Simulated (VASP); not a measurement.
# WS2 in VASP: single point with PBEsol+D4

Aim: the single point of WS2 with PBEsol+D4.

All numbers are computed with VASP 6.6.1; they aren't measurements. Logs are shortened: lines on timing, memory, paths and dates and some standing lists are left out, and cuts for length are marked.

## Step 1: The cell of the first run

The cell holds a sheet with vacuum, 3 atoms: a = 3.131 Å, b = 3.131 Å, c = 30.080 Å, α = 90.00°, β = 90.00°, γ = 120.00°.

## Step 2: Single point, PBEsol+D4

The input, INCAR:

```
SYSTEM = WS2
PREC = Accurate
ENCUT = 400
EDIFF = 1E-6
ISMEAR = 0
SIGMA = 0.03
LREAL = .FALSE.
LASPH = .TRUE.
NELM = 120
ALGO = Normal
ISIF = 2
LWAVE = .FALSE.
LCHARG = .FALSE.
LDIPOL = .TRUE.
IDIPOL = 3
DIPOL = 0.5 0.5 0.285
GGA = PS
IVDW = 13
NBANDS = 20
GGA_COMPAT = .FALSE.
NELMDL = -8
```

The input, KPOINTS:

```
regular mesh
0
G
  12 12 1
  0 0 0
```

The input, POSCAR:

```
WS2
1.0
    3.1307379358      0.0000000000      0.0000000000
   -1.5653689679      2.7112985850      0.0000000000
    0.0000000000      0.0000000000     30.0800000023
S W
2 1
Direct
    0.6666666667      0.3333333333      0.2326980140
    0.6666666667      0.3333333333      0.3371158158
    0.3333333333      0.6666666667      0.2849069149
```

Potentials or basis: VASP PAW PBE potentials, release 64 (S, W_sv).

Started as:

```sh
$ cat potpaw_PBE.64/S/POTCAR potpaw_PBE.64/W_sv/POTCAR > POTCAR
$ mpirun -np 1 vasp_std > vasp.out
```

OUTCAR:

```text
SYSTEM = WS2
   PREC = Accurate
   ENCUT = 400
   EDIFF = 1E-6
   ISMEAR = 0
   LREAL = .FALSE.
   LASPH = .TRUE.
   NELM = 120
   ISIF = 2
   GGA = PS
   IVDW = 13
   NELMDL = -8

 ion  position               nearest neighbor table
   1  0.667  0.333  0.233-   3 2.39   3 2.39   3 2.39
   2  0.667  0.333  0.337-   3 2.39   3 2.39   3 2.39
   3  0.333  0.667  0.285-   1 2.39   2 2.39   1 2.39   2 2.39   1 2.39   2 2.39

  LATTYP: Found a hexagonal cell.
 ALAT       =     3.1307379358
 C/A-ratio  =     9.6079584491

  Lattice vectors:

 A1 = (   3.1307379358,   0.0000000000,   0.0000000000)
 A2 = (  -1.5653689679,   2.7112985850,   0.0000000000)
 A3 = (   0.0000000000,   0.0000000000,  30.0800000023)

Analysis of symmetry for initial positions (statically):
=====================================================================
 Subroutine PRICEL returns:
 Original cell was already a primitive cell.

 Routine SETGRP: Setting up the symmetry group for a
 hexagonal supercell.

 Subroutine GETGRP returns: Found 12 space group operations
 (whereof  6 operations were pure point group operations)
 out of a pool of 24 trial point group operations.

The static configuration has the point symmetry C_3v.
 The point group associated with its full space group is D_3h.

Analysis of symmetry for dynamics (positions and initial velocities):
=====================================================================
 Subroutine PRICEL returns:
 Original cell was already a primitive cell.

 Routine SETGRP: Setting up the symmetry group for a
 hexagonal supercell.

 Subroutine GETGRP returns: Found 12 space group operations
 (whereof  6 operations were pure point group operations)
 out of a pool of 24 trial point group operations.

The dynamic configuration has the point symmetry C_3v.
 The point group associated with its full space group is D_3h.

 Subroutine INISYM returns: Found 12 space group operations
 (whereof  6 operations are pure point group operations),
 and found     1 'primitive' translations

----------------------------------------------------------------------------------------

                                     Primitive cell

  volume of cell :     255.3300

  direct lattice vectors                    reciprocal lattice vectors
     3.130737936  0.000000000  0.000000000     0.319413512  0.184413477  0.000000000
    -1.565368968  2.711298585  0.000000000     0.000000000  0.368826955  0.000000000
     0.000000000  0.000000000 30.080000002     0.000000000  0.000000000  0.033244681

  length of vectors
     3.130737936  3.130737936 30.080000002     0.368826955  0.368826955  0.033244681

  position of ions in fractional coordinates (direct lattice)
     0.666666667  0.333333333  0.232698014
     0.666666667  0.333333333  0.337115816
     0.333333333  0.666666667  0.284906915

  ion indices of the primitive-cell ions
   primitive index   ion index
                 1           1
                 2           2
                 3           3

----------------------------------------------------------------------------------------

 KPOINTS: regular mesh

Automatic generation of k-mesh.
 Grid dimensions read from file:
 generate k-points for:   12   12    1

 Generating k-lattice:

  Cartesian coordinates                     Fractional coordinates (reciprocal lattice)
     0.026617793  0.015367790  0.000000000     0.083333333 -0.000000000  0.000000000
     0.000000000  0.030735580  0.000000000     0.000000000  0.083333333  0.000000000
     0.000000000  0.000000000  0.033244681     0.000000000  0.000000000  1.000000000

  Length of vectors
     0.030735580  0.030735580  0.033244681

  Shift w.r.t. Gamma in fractional coordinates (k-lattice)
     0.000000000  0.000000000  0.000000000

 Subroutine IBZKPT returns following result:
 ===========================================

 Found     19 irreducible k-points:

 Following reciprocal coordinates:
            Coordinates               Weight
  0.000000  0.000000  0.000000      1.000000
  0.083333  0.000000  0.000000      6.000000
  0.166667  0.000000  0.000000      6.000000
  0.250000  0.000000  0.000000      6.000000
  0.333333  0.000000  0.000000      6.000000
  0.416667  0.000000  0.000000      6.000000
[... 11 lines left out ...]
  0.333333  0.250000  0.000000     12.000000
  0.333333  0.333333  0.000000      2.000000
   k-points           NKPTS =     19   k-points in BZ     NKDIM =     19   number of bands    NBANDS=     20
   number of dos      NEDOS =    301   number of ions     NIONS =      3
   total plane-waves  NPLWV =  78400
   dimension x,y,z NGX =    20 NGY =   20 NGZ =  196
   dimension x,y,z NGXF=    40 NGYF=   40 NGZF=  392
   ions per type =               2   1
   NGX,Y,Z   is equivalent  to a cutoff of  10.62, 10.62, 10.83 a.u.
   NGXF,Y,Z  is equivalent  to a cutoff of  21.24, 21.24, 21.67 a.u.
 SYSTEM =  WS2
   PREC   = accura    normal or accurate (medium, high low for compatibility)
   ISTART =      0    job   : 0-new  1-cont  2-samecut
   ICHARG =      2    charge: 1-file 2-atom 10-const
   ISPIN  =      1    spin polarized calculation?
   LNONCOLLINEAR =      F non collinear calculations
   LSORBIT =      F    spin-orbit coupling
   LASPH  =      T    aspherical Exc in radial PAW
   ENCUT  =  400.0 eV  29.40 Ry    5.42 a.u.   5.11  5.11 49.05*2*pi/ulx,y,z
   NELM   =    120;   NELMIN=  2; NELMDL= -8     # of ELM steps
   EDIFF  = 0.1E-05   stopping-criterion for ELM
   LREAL  =      F    real-space projection
   EDIFFG = 0.1E-04   stopping-criterion for IOM
   NSW    =      0    number of steps for IOM
   IBRION =     -1    ionic relax: 0-MD 1-quasi-New 2-CG
   NFREE  =      0    steps in history (QN), initial steepest desc. (CG)
   ISIF   =      2    stress and relaxation
   ISYM   =      2    0-nonsym 1-usesym 2-fastsym
   POTIM  = 0.5000    time-step for ionic-motion
   TEBEG  =    0.0;   TEEND  =   0.0 temperature during run
   PSTRESS=    0.0 pullay stress
   NELECT =      26.0000    total number of electrons
   NUPDOWN=      -1.0000    fix difference up-down
   EMIN   =  10.00;   EMAX   =-10.00  energy-range for DOS
   EFERMI =   0.00;   METHOD = LEGACY
   ISMEAR =     0;   SIGMA  =   0.03  broadening in eV -4-tet -1-fermi 0-gaus
   EFERMI_NEDOS =   21; number of points for ismear=-14 and -15
   IALGO  =     38    algorithm
   IMIX   =      4    mixing-type and parameters
     AMIX     =   0.40;   BMIX     =  1.00
     AMIX_MAG =   1.60;   BMIX_MAG =  1.00
  volume/ion in A,a.u.               =      85.11       574.35
  Fermi-wavevector in a.u.,A,eV,Ry     =   0.764479  1.444655  7.951619  0.584427
  Thomas-Fermi vector in A             =   1.864389
   LORBIT       =      0    0 simple, 1 ext, 2 COOP (PROOUT), +10 PAW based schemes
   GGA     = PS    functional components
   LHFCALC =     F    Hartree Fock is set to
   AEXX    =    0.0000 exact exchange contribution
   IVDW    =    13    specifies the selected vdW correction
   LEPSILON=     F    determine dielectric tensor
   LRPA    =     F    only Hartree local field effects (RPA)
 non-spin polarized calculation
 Gauss-broadening in eV      SIGMA  =   0.03
  energy-cutoff  :      400.00
  volume of cell :      255.33
 maximum number of plane-waves:      4669
   NGX = 11   NGY = 11   NGZ = 99

 dipolmoment           0.000000      0.000000     -0.000027 electrons x Angstroem

 number of electron      26.0000004 magnetization

 dipolmoment           0.000000      0.000000      0.000005 electrons x Angstroem

 Free energy of the ion-electron system (eV)
  ---------------------------------------------------
  ext. energy  EPLUGINS =         0.00000000
  ---------------------------------------------------
  free energy    TOTEN  =       -25.24462700 eV

  energy without entropy =      -25.24462700  energy(sigma->0) =      -25.24462700

 E-fermi :  -2.9115     XC(G=0):  -2.6307

 val. band max:       -3.0970738068   @ k =   0.3333   0.3333   0.0000
 cond. band min:      -1.0950801564   @ k =   0.1667   0.1667   0.0000
 fundamental gap:      2.0019936504
 Fermi energy:        -2.9114845743

 k-point     1 :       0.0000    0.0000    0.0000
  band No.  band energies     occupation
      1     -76.9842      2.00000
      2     -41.2751      2.00000
      3     -41.0624      2.00000
      4     -41.0624      2.00000
      5     -18.0436      2.00000
      6     -16.3487      2.00000
[... 12 lines left out ...]
     19       2.2890      0.00000
     20       2.5665      0.00000

 k-point     2 :       0.0833    0.0000    0.0000
  band No.  band energies     occupation
      1     -76.9827      2.00000
      2     -41.2701      2.00000
      3     -41.0899      2.00000
      4     -41.0687      2.00000
      5     -17.9202      2.00000
      6     -16.3027      2.00000
[... 12 lines left out ...]
     19       2.4319      0.00000
     20       2.7778      0.00000

 k-point     3 :       0.1667    0.0000    0.0000
  band No.  band energies     occupation
      1     -76.9788      2.00000
      2     -41.2565      2.00000
      3     -41.1645      2.00000
      4     -41.0860      2.00000
      5     -17.5681      2.00000
      6     -16.1719      2.00000
[... 12 lines left out ...]
     19       2.8480      0.00000
     20       3.2213      0.00000

 k-point     4 :       0.2500    0.0000    0.0000
  band No.  band energies     occupation
      1     -76.9734      2.00000
      2     -41.2649      2.00000
      3     -41.2378      2.00000
      4     -41.1096      2.00000
      5     -17.0430      2.00000
      6     -15.9789      2.00000
[... 314 lines left out ...]
 k-point    18 :       0.3333    0.2500    0.0000
  band No.  band energies     occupation
      1     -76.9608      2.00000
      2     -41.3922      2.00000
      3     -41.2727      2.00000
      4     -41.1933      2.00000
      5     -15.4686      2.00000
      6     -15.3815      2.00000
[... 12 lines left out ...]
     19       4.7645      0.00000
     20       6.1023      0.00000

 k-point    19 :       0.3333    0.3333    0.0000
  band No.  band energies     occupation
      1     -76.9600      2.00000
      2     -41.3603      2.00000
      3     -41.3214      2.00000
      4     -41.1908      2.00000
      5     -15.3638      2.00000
      6     -15.3331      2.00000
[... 12 lines left out ...]
     19       4.1461      0.00000
     20       6.2826      0.00000

------------------------ aborting loop because EDIFF is reached ----------------------------------------

 vacuum level on the upper side and lower side of the slab       (xc-potential included)        -0.007        -0.007

  DFT-D4 for vdW energy calculation

  Edisp (eV):   -0.52481

  FORCE on cell =-STRESS in cart. coord.  units (eV):
  Direction    XX          YY          ZZ          XY          YZ          ZX
  --------------------------------------------------------------------------------------
  -------------------------------------------------------------------------------------
  Total       0.03401     0.03401     0.03553     0.00000     0.00000     0.00000
  in kB       0.21343     0.21343     0.22297     0.00000     0.00000     0.00000
  external pressure =        0.22 kB  Pullay stress =        0.00 kB

 VOLUME and BASIS-vectors are now :
 -----------------------------------------------------------------------------
  energy-cutoff  :      400.00
  volume of cell :      255.33
      direct lattice vectors                 reciprocal lattice vectors
     3.130737936  0.000000000  0.000000000     0.319413512  0.184413477  0.000000000
    -1.565368968  2.711298585  0.000000000     0.000000000  0.368826955  0.000000000
     0.000000000  0.000000000 30.080000002     0.000000000  0.000000000  0.033244681

 POSITION                                       TOTAL-FORCE (eV/Angst)
 -----------------------------------------------------------------------------------
      1.56537      0.90377      6.99956         0.000000     -0.000000     -0.016778
      1.56537      0.90377     10.14044         0.000000      0.000000      0.016778
     -0.00000      1.80753      8.57000        -0.000000      0.000000     -0.000000
 -----------------------------------------------------------------------------------
    total drift:                                0.000001     -0.000000      0.000237

  FREE ENERGIE OF THE ION-ELECTRON SYSTEM (eV)
  ---------------------------------------------------
  free  energy   TOTEN  =       -25.7694355831 eV

  energy  without entropy=      -25.7694355831  energy(sigma->0) =      -25.76943558

 vacuum level on the upper side and lower side of the slab         2.583         2.583
```

Run time: 92 s. Hardware: 1 thread of Intel Xeon 8481C, shared host; peak memory 0.28 GiB.

Results:

```
Free energy                : -25.7694 eV
Largest force              : 0.017 eV/Å
Band gap on the k mesh     : 2.00 eV (least direct gap 2.01 eV)
Dispersion energy per atom : -0.175 eV
```

Forces in eV/Å, atoms in the order of the input:
```
S    0.000  0.000 -0.017
S    0.000  0.000  0.017
W    0.000  0.000  0.000
```

Levels at points of the mesh, in eV from the valence-band top:
```csv
k point,band 9,band 10,band 11,band 12,band 13,band 14,band 15,band 16,band 17,band 18
"(0.00, 0.00, 0.00)",-2.83,-2.25,-1.54,-1.54,-0.19,3.03,3.03,3.19,3.19,5.14
"(0.50, 0.00, 0.00)",-4.56,-3.44,-2.24,-1.15,-0.98,3.08,3.47,4.10,4.89,5.22
```

Caveat: the PAW data sets were made with another functional, which shifts forces and pressure a little; spin-orbit coupling is left out, which moves the levels of the heavy elements.
